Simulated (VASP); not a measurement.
# Si (Fd-3m) in VASP: further runs, part 2 of 2

VASP 6.6.1. The steps go on from the part before.

### Step 3. Single point, r2SCAN

Input file POSCAR:

```
Si
1.0
    0.0000000000      2.6604552180      2.6604552180
    2.6604552180      0.0000000000      2.6604552180
    2.6604552180      2.6604552180      0.0000000000
Si
2
Direct
    0.7500000000      0.7500000000      0.7500000000
    0.5000000000      0.5000000000      0.5000000000
```

Input file INCAR.step1:

```
ALGO = Normal ; EDIFF = 1E-5
ENCUT = 550 ; GGA = PE
GGA_COMPAT = F ; ISMEAR = 0
LASPH = T ; LCHARG = F
LREAL = F ; LWAVE = T
NBANDS = 11 ; NELM = 120
PREC = Accurate ; SIGMA = 0.1
```

Input file INCAR.step2:

```
ALGO = Normal ; EDIFF = 1E-6
ENCUT = 550 ; GGA_COMPAT = F
ISIF = 2 ; ISMEAR = 0
ISTART = 1 ; LASPH = T
LCHARG = F ; LMIXTAU = T
LREAL = F ; LWAVE = F
METAGGA = R2SCAN ; NBANDS = 11
NELM = 120 ; PREC = Accurate
SIGMA = 0.1
```

Input file KPOINTS:

```
k-points
0
Gamma
  6 6 6
```

Potentials or basis: VASP PAW PBE potentials, release 64 (Si).

The run is started by

```sh
$ cat potpaw_PBE.64/Si/POTCAR > POTCAR
$ cp INCAR.step1 INCAR
$ mpirun -np 1 vasp_std > vasp.out
$ cp INCAR.step2 INCAR
$ mpirun -np 1 vasp_std > vasp.out
```

OUTCAR:

```text
EDIFF = 1E-6
   ENCUT = 550
   ISIF = 2
   ISMEAR = 0
   ISTART = 1
   LASPH = T
   LREAL = F
   METAGGA = R2SCAN
   NELM = 120
   PREC = Accurate

 ion  position               nearest neighbor table
   1  0.750  0.750  0.750-   2 2.30   2 2.30   2 2.30   2 2.30
   2  0.500  0.500  0.500-   1 2.30   1 2.30   1 2.30   1 2.30

  LATTYP: Found a face centered cubic cell.
 ALAT       =     5.3209104360

  Lattice vectors:

 A1 = (   0.0000000000,   2.6604552180,   2.6604552180)
[... 401 lines left out ...]

------------------------ aborting loop because EDIFF is reached ----------------------------------------

  FORCE on cell =-STRESS in cart. coord.  units (eV):
  Direction    XX          YY          ZZ          XY          YZ          ZX
  --------------------------------------------------------------------------------------
  -------------------------------------------------------------------------------------
  Total        1.7697899      1.7697899      1.7697899      0.0000000      0.0000000      0.0000000
  in kB       75.2895033     75.2895033     75.2895033      0.0000000      0.0000000      0.0000000
  external PRESSURE =      75.2895033 kB  Pullay stress =       0.0000000 kB

 VOLUME and BASIS-vectors are now :
 -----------------------------------------------------------------------------
  energy-cutoff  :      550.00
  volume of cell :       37.66
      direct lattice vectors                 reciprocal lattice vectors
     0.000000000  2.660455218  2.660455218    -0.187937762  0.187937762  0.187937762
     2.660455218  0.000000000  2.660455218     0.187937762 -0.187937762  0.187937762
     2.660455218  2.660455218  0.000000000     0.187937762  0.187937762 -0.187937762

 POSITION                                       TOTAL-FORCE (eV/Angst)
 -----------------------------------------------------------------------------------
      3.99068      3.99068      3.99068        -0.000000     -0.000000     -0.000000
      2.66046      2.66046      2.66046         0.000000      0.000000      0.000000
 -----------------------------------------------------------------------------------
    total drift:                                0.000000     -0.000000     -0.000000

  FREE ENERGIE OF THE ION-ELECTRON SYSTEM (eV)
  ---------------------------------------------------
  free  energy   TOTEN  =       -17.4710073673 eV

  energy  without entropy=      -17.4710073670  energy(sigma->0) =      -17.47100737
```

It took 24 s on 1 thread of Intel Xeon 8481C, shared host; peak memory 0.16 GiB.

What came out:

```
Free energy            : -17.4710 eV
Pressure               : 7.5 GPa
Band gap on the k mesh : 0.79 eV (least direct gap 2.78 eV)
```

Levels at points of the mesh, in eV from the valence-band top:
| k point | band 1 | band 2 | band 3 | band 4 | band 5 | band 6 | band 7 | band 8 | band 9 |
| --- | --- | --- | --- | --- | --- | --- | --- | --- | --- |
| (0.00, 0.00, 0.00) | -12.98 | 0.00 | 0.00 | 0.00 | 2.78 | 2.78 | 2.78 | 4.76 | 8.15 |
| (0.50, 0.00, 0.00) | -10.36 | -7.58 | -1.33 | -1.33 | 2.12 | 3.55 | 3.55 | 8.44 | 11.33 |
| (0.50, 0.50, 0.00) | -8.37 | -8.37 | -3.18 | -3.18 | 0.79 | 0.79 | 11.46 | 11.46 | 11.83 |

Caveat: the cell stands under pressure; the PAW data sets were made with another functional, which shifts forces and pressure a little. A k mesh can miss the band edges.

### Step 4. Relaxation of cell and atoms, r2SCAN, target pressure 7.75 GPa, at which the enthalpy is minimised

This run uses another cell than the first one, of 19.98 Å³/atom.

Input file POSCAR:

```
Si
1.0
    0.0000000000      2.7135600000      2.7135600000
    2.7135600000      0.0000000000      2.7135600000
    2.7135600000      2.7135600000      0.0000000000
Si
2
Direct
    0.7500000000      0.7500000000      0.7500000000
    0.5000000000      0.5000000000      0.5000000000
```

Input file INCAR.step1:

```
SYSTEM = Si
PREC = Accurate
ENCUT = 550
ISMEAR = 0
SIGMA = 0.1
LREAL = .False.
LASPH = .True.
NELM = 120
GGA = PE
ALGO = Normal
EDIFF = 1E-5
LWAVE = .True.
LCHARG = .False.
GGA_COMPAT = .False.
IBRION = 2
ISIF = 3
EDIFFG = -0.005
NELMIN = 4
NSW = 100
```

Input file INCAR.step2:

```
SYSTEM = Si
PREC = Accurate
ENCUT = 550
EDIFF = 1E-7
ISMEAR = 0
SIGMA = 0.1
LREAL = .False.
LASPH = .True.
NELM = 120
ALGO = Normal
ISIF = 3
LWAVE = .False.
LCHARG = .False.
METAGGA = R2SCAN
LMIXTAU = .True.
IBRION = 2
NSW = 80
EDIFFG = -0.05
PSTRESS = 77.5
ISTART = 1
GGA_COMPAT = .False.
NELMIN = 4
```

Input file KPOINTS:

```
regular mesh
0
Gamma
  6 6 6
  0 0 0
```

The run is started by

```sh
$ cat potpaw_PBE.64/Si/POTCAR > POTCAR
$ cp INCAR.step1 INCAR
$ mpirun -np 1 vasp_std > vasp.out
$ cp INCAR.step2 INCAR
$ mpirun -np 1 vasp_std > vasp.out
```

Wall time 84 s (1 thread of Intel Xeon 8481C, shared host); peak memory 0.17 GiB.

It converged, with:

```yaml
Free_energy: -17.4693 eV
Relaxed_volume: 18.81 Å³/atom
Relaxed_cell: a = 3.761 Å, b = 3.761 Å, c = 3.761 Å, α = 60.00°, β = 60.00°, γ = 60.00°
Space_group_after_relaxing_to_0.1_Å: Fd-3m (No. 227)
Energy_change_on_relaxing_the_run_minimises_the_enthalpy: +29.4 meV/atom
Ionic_steps: 3
Pressure_after_relaxing: 7.7 GPa
Band_gap_on_the_k_mesh: 0.79 eV (least direct gap 2.78 eV)
```

Step by step:
| step | energy change (eV) | largest force (eV/Å) | pressure (GPa) | volume (Å³) |
| --- | --- | --- | --- | --- |
| 1 | 0.0000 | 0.0000 | 0.76 | 39.96 |
| 2 | 0.2516 | 0.0000 | 17.69 | 35.13 |
| 3 | 0.0588 | 0.0000 | 7.66 | 37.62 |

Final structure:
```xyz
2
Lattice="0.0000 2.6596 2.6596 2.6596 0.0000 2.6596 2.6596 2.6596 0.0000" Properties=species:S:1:pos:R:3 pbc="T T T"
Si    3.9894    3.9894    3.9894
Si    2.6596    2.6596    2.6596
```

Levels at points of the mesh, in eV from the valence-band top:
```csv
k point,band 1,band 2,band 3,band 4,band 5,band 6,band 7,band 8
"(0.00, 0.00, 0.00)",-12.98,0.00,0.00,0.00,2.78,2.78,2.78,4.78
"(0.50, 0.00, 0.00)",-10.36,-7.59,-1.33,-1.33,2.12,3.55,3.55,8.44
"(0.50, 0.50, 0.00)",-8.38,-8.38,-3.19,-3.19,0.79,0.79,11.46,11.46
```

Caveat: the cell is relaxed towards a set pressure, so the run minimises the enthalpy, not the energy; the PAW data sets were made with another functional, which shifts forces and pressure a little. A k mesh can miss the band edges.

### Step 5. Relaxation of cell and atoms, r2SCAN, target pressure 7.75 GPa, at which the enthalpy is minimised

Input file POSCAR:

```
Si
1.0
    0.0000000000      2.6604552180      2.6604552180
    2.6604552180      0.0000000000      2.6604552180
    2.6604552180      2.6604552180      0.0000000000
Si
2
Direct
    0.7500000000      0.7500000000      0.7500000000
    0.5000000000      0.5000000000      0.5000000000
```

Input file INCAR.step1:

```
SYSTEM = Si
ALGO = Normal
EDIFF = 1E-5
EDIFFG = -0.005
ENCUT = 550
GGA = PE
GGA_COMPAT = .FALSE.
IBRION = 2
ISIF = 3
ISMEAR = 0
LASPH = .TRUE.
LCHARG = .FALSE.
LREAL = .FALSE.
LWAVE = .TRUE.
NELM = 120
NELMIN = 4
NSW = 100
PREC = Accurate
SIGMA = 0.01
```

Input file INCAR.step2:

```
SYSTEM = Si
ALGO = Normal
EDIFF = 1E-7
EDIFFG = -0.002
ENCUT = 550
GGA_COMPAT = .FALSE.
IBRION = 2
ISIF = 3
ISMEAR = 0
ISTART = 1
LASPH = .TRUE.
LCHARG = .FALSE.
LMIXTAU = .TRUE.
LREAL = .FALSE.
LWAVE = .FALSE.
METAGGA = R2SCAN
NELM = 120
NELMIN = 4
NSW = 80
PREC = Accurate
PSTRESS = 77.5
SIGMA = 0.01
```

Input file KPOINTS:

```
k-points
0
G
  10 10 10
  0 0 0
```

The run is started by

```sh
$ cat potpaw_PBE.64/Si/POTCAR > POTCAR
$ cp INCAR.step1 INCAR
$ mpirun -np 1 vasp_std > vasp.out
$ cp INCAR.step2 INCAR
$ mpirun -np 1 vasp_std > vasp.out
```

Wall time 3.2 min (1 thread of Intel Xeon 8481C, shared host); peak memory 0.17 GiB.

It converged, with:

- Free energy: -17.4886 eV
- Relaxed volume: 18.78 Å³/atom
- Relaxed cell: a = 3.759 Å, b = 3.759 Å, c = 3.759 Å, α = 60.00°, β = 60.00°, γ = 60.00°
- Space group after relaxing (to 0.1 Å): Fd-3m (No. 227)
- Energy change on relaxing (the run minimises the enthalpy): +2.3 meV/atom
- Ionic steps: 3
- Pressure after relaxing: 7.8 GPa
- Band gap on the k mesh: 0.67 eV (least direct gap 2.78 eV)

Step by step:
| step | energy change (eV) | largest force (eV/Å) | pressure (GPa) | volume (Å³) |
| --- | --- | --- | --- | --- |
| 1 | 0.0000 | 0.0000 | 7.40 | 37.66 |
| 2 | 0.0110 | 0.0000 | 8.20 | 37.44 |
| 3 | 0.0046 | 0.0000 | 7.76 | 37.56 |

Final structure:
```xyz
2
Lattice="0.0000 2.6581 2.6581 2.6581 0.0000 2.6581 2.6581 2.6581 0.0000" Properties=species:S:1:pos:R:3 pbc="T T T"
Si    3.9872    3.9872    3.9872
Si    2.6581    2.6581    2.6581
```

Levels at points of the mesh, in eV from the valence-band top:
| k point | band 1 | band 2 | band 3 | band 4 | band 5 | band 6 | band 7 | band 8 |
| --- | --- | --- | --- | --- | --- | --- | --- | --- |
| (0.00, 0.00, 0.00) | -13.00 | 0.00 | 0.00 | 0.00 | 2.78 | 2.78 | 2.78 | 4.80 |
| (0.50, 0.00, 0.00) | -10.37 | -7.59 | -1.33 | -1.33 | 2.13 | 3.55 | 3.55 | 8.45 |
| (0.50, 0.50, 0.00) | -8.38 | -8.38 | -3.19 | -3.19 | 0.79 | 0.79 | 11.48 | 11.48 |

Caveat: the cell is relaxed towards a set pressure, so the run minimises the enthalpy, not the energy; the PAW data sets were made with another functional, which shifts forces and pressure a little. A k mesh can miss the band edges.

### Step 6. Summary

```csv
task,cell,k mesh,smearing,gap on the mesh (eV),pressure (GPa)
single point,"a = 3.762 Å, angles 60.0°, 2 atoms",10 × 10 × 10,gaussian 0.01 eV,0.67,7.5
single point,"a = 3.762 Å, angles 60.0°, 2 atoms",6 × 6 × 6,gaussian 0.1 eV,0.79,7.5
relaxation of cell and atoms,"relaxed to 7.75 GPa from a = 3.838 Å, angles 60.0°, 2 atoms",6 × 6 × 6,gaussian 0.1 eV,0.79,7.7
relaxation of cell and atoms,"relaxed to 7.75 GPa from a = 3.762 Å, angles 60.0°, 2 atoms",10 × 10 × 10,gaussian 0.01 eV,0.67,7.8
```

Alike in all rows: level r2SCAN; potentials or basis VASP PAW PBE potentials, release 64 (Si); no spin polarisation; cutoff (eV) 550.

Caveats: the PAW data sets were made with another functional, which shifts forces and pressure a little; the cell stands under pressure (at least some runs); the cell is relaxed towards a set pressure, so the run minimises the enthalpy, not the energy (at least some runs).

Total energies depend on the potentials used, so only differences within one code and one set of settings carry meaning.
